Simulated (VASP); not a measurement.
Mg13Zn3O16, 128 atoms in the cell. The typed cell holds 128 atoms: a = 11.948 Å, b = 11.948 Å, c = 11.948 Å, α = 60.00°, β = 60.00°, γ = 60.00°. 

- Program: VASP 6.6.1
- Task: single point
- Functional: PBEsol
- Potentials or basis: VASP PAW PBE potentials, release 64 (O, Mg, Zn)
- Cutoff: 520 eV
- k mesh: 1 × 1 × 1, shifted
- Occupations: fermi-dirac, width 0.05 eV
- Spin: no spin polarisation
- Dipole correction: no
- Further INCAR settings: LREAL = Auto; ALGO = Normal; EDIFF = 1e-06; NBANDS = 386

Potentials or basis: VASP PAW PBE potentials, release 64 (O, Mg, Zn).

The run is started by

```console
$ cat potpaw_PBE.64/O/POTCAR potpaw_PBE.64/Mg/POTCAR potpaw_PBE.64/Zn/POTCAR > POTCAR
$ mpirun -np 4 vasp_std > vasp.out
```

Hardware: 4 MPI ranks on Oxide Virtual Turin-like Processor (shared host).

Question: Estimate the wall time of this run.

Answer: Wall time 48 min on 4 MPI ranks on Oxide Virtual Turin-like Processor (shared host), peak memory 0.63 GiB a rank. Counts: scf iterations 20, k points 4.
